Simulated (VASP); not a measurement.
Set up this calculation in VASP 6.6.1, as the native input.

| Item | Value |
| --- | --- |
| Task | single point |
| Functional | LDA |
| Potentials or basis | VASP PAW LDA potentials, release 64 (S, Mo_sv, Se) |
| Cutoff | 400 eV |
| k mesh | 12 × 12 × 1 |
| Occupations | gaussian, width 0.03 eV |
| Spin | no spin polarisation |
| Dipole correction | yes |
| Further INCAR settings | ALGO = Normal; EDIFF = 1e-06; NBANDS = 20; NELMDL = -8 |

The structure of MoSeS lies in POSCAR:

```
MoSeS
1.0
    3.1813231382      0.0000000000      0.0000000000
   -1.5906615691      2.7551066554      0.0000000000
    0.0000000000      0.0000000000     30.1999999990
S Mo Se
1 1 1
Direct
    0.6666666667      0.3333333333      0.2318149768
    0.3333333333      0.6666666667      0.2821044613
    0.6666666667      0.3333333333      0.3380673170
```

The input as run:

INCAR

```
SYSTEM = MoSeS
PREC = Accurate
ENCUT = 400
EDIFF = 1E-6
ISMEAR = 0
SIGMA = 0.03
LREAL = .FALSE.
LASPH = .TRUE.
NELM = 120
ALGO = Normal
ISIF = 2
LWAVE = .FALSE.
LCHARG = .TRUE.
LDIPOL = .TRUE.
IDIPOL = 3
DIPOL = 0.5 0.5 0.284
GGA = CA
LELF = .TRUE.
LVHAR = .TRUE.
LVACPOTAV = .TRUE.
NBANDS = 20
GGA_COMPAT = .FALSE.
NELMDL = -8
```

KPOINTS

```
regular mesh
0
G
  12 12 1
  0 0 0
```

Potentials or basis: VASP PAW LDA potentials, release 64 (S, Mo_sv, Se).

Run with:

```console
$ cat potpaw_LDA.64/S/POTCAR potpaw_LDA.64/Mo_sv/POTCAR potpaw_LDA.64/Se/POTCAR > POTCAR
$ mpirun -np 1 vasp_std > vasp.out
```

Results of the run:

The largest force is 0.081 eV/Å and the band gap on the k mesh is 1.76 eV.

Run time: 3.4 min on 1 thread of Intel(R) Xeon(R) Processor (Emerald Rapids), with other jobs on the host, peak memory 0.29 GiB.
